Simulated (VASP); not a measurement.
Write the native input for VASP 6.6.1 that does the following.

```
Task                   : single point
Functional             : PBE
Potentials or basis    : VASP PAW PBE potentials, release 64 (Sr_sv)
Cutoff                 : 520 eV
k mesh                 : 11 × 11 × 11
Occupations            : fermi-dirac, width 0.08 eV
Spin                   : non-collinear spin, zero start, spin-orbit coupling
Starting moments       : [[0.0, 0.0, 0.0], [0.0, 0.0, 0.0]] μB
Dipole correction      : no
Further INCAR settings : ALGO = Normal; EDIFF = 1e-06; NBANDS = 32
```

The structure of Sr lies in POSCAR:

```
Sr
1.0
    0.0000000000      4.8091228212      4.8091228212
    4.8091228212      0.0000000000      4.8091228212
    4.8091228212      4.8091228212      0.0000000000
Sr
2
Direct
    0.0000000000      0.0000000000      0.0000000000
    0.2500000000      0.2500000000      0.2500000000
```

This isn't the form of Sr at room conditions, which is fcc.

The input as run:

INCAR

```
PREC = Accurate ; ENCUT = 520
EDIFF = 1E-6 ; ISMEAR = -1
SIGMA = 0.08 ; LREAL = F
LASPH = T ; NELM = 150
ALGO = Normal ; ISIF = 2
LWAVE = F ; LCHARG = F
LNONCOLLINEAR = T ; MAGMOM = 0 0 0 0 0 0
LORBIT = 11 ; LSORBIT = T
GGA_COMPAT = F ; LORBMOM = T
GGA = PE ; NBANDS = 32
KPAR = 4
```

KPOINTS

```
regular mesh
0
Gamma
  11 11 11
```

Potentials or basis: VASP PAW PBE potentials, release 64 (Sr_sv).

Launch:

```sh
$ cat potpaw_PBE.64/Sr_sv/POTCAR > POTCAR
$ mpirun -np 4 vasp_ncl > vasp.out
```

It gave:

```json
{"Pressure": "0.0 GPa", "Net moment": "0.00 μB per cell", "Valence electrons inside the program's atomic spheres": "Sr 7.86"}
```

It took 5.2 min on 4 MPI ranks on Intel(R) Xeon(R) Platinum 8488C (Sapphire Rapids), on a shared host, peak memory 1.3 GiB a rank.
